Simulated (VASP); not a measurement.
A run of VASP 6.6.1 is set up as follows.

Contents of INCAR:

```
PREC = Accurate ; ENCUT = 500
EDIFF = 1E-6 ; ISMEAR = 0
SIGMA = 0.15 ; LREAL = F
LASPH = T ; NELM = 120
ALGO = Normal ; ISIF = 2
LWAVE = F ; LCHARG = F
GGA = PS ; NBANDS = 22
GGA_COMPAT = F
```

The input KPOINTS:

```
Automatic mesh
0
Gamma
  18 18 10
```

File POSCAR:

```
Rh
1.0
    2.7516000000      0.0000000000      0.0000000000
   -1.3758000000      2.3829555011      0.0000000000
    0.0000000000      0.0000000000      4.1850000000
Rh
2
Direct
    0.6666666667      0.3333333333      0.7500000000
    0.3333333333      0.6666666667      0.2500000000
```

Potentials or basis: VASP PAW PBE potentials, release 64 (Rh_pv).

Launch:

```bash
$ cat potpaw_PBE.64/Rh_pv/POTCAR > POTCAR
$ mpirun -np 1 vasp_std > vasp.out
```

Estimate the pressure.

-2.1 GPa.

Predict the band gap on the k mesh.

zero (bands 15 and 16 overlap by 2.25 eV).

Stress tensor (GPa, compression positive):
```
-7.43  0.00  0.00
 0.00 -7.43  0.00
 0.00  0.00  8.48
```

Caveat: the stress differs along the axes, from -7 to 8 GPa; the PAW data sets were made with another functional, which shifts forces and pressure a little.

Timing: the PBEsol single point behind this (2 atoms in its input) took 84 s of wall time on one MPI rank of Intel Xeon 8481C. The host was shared, so the time is rough.
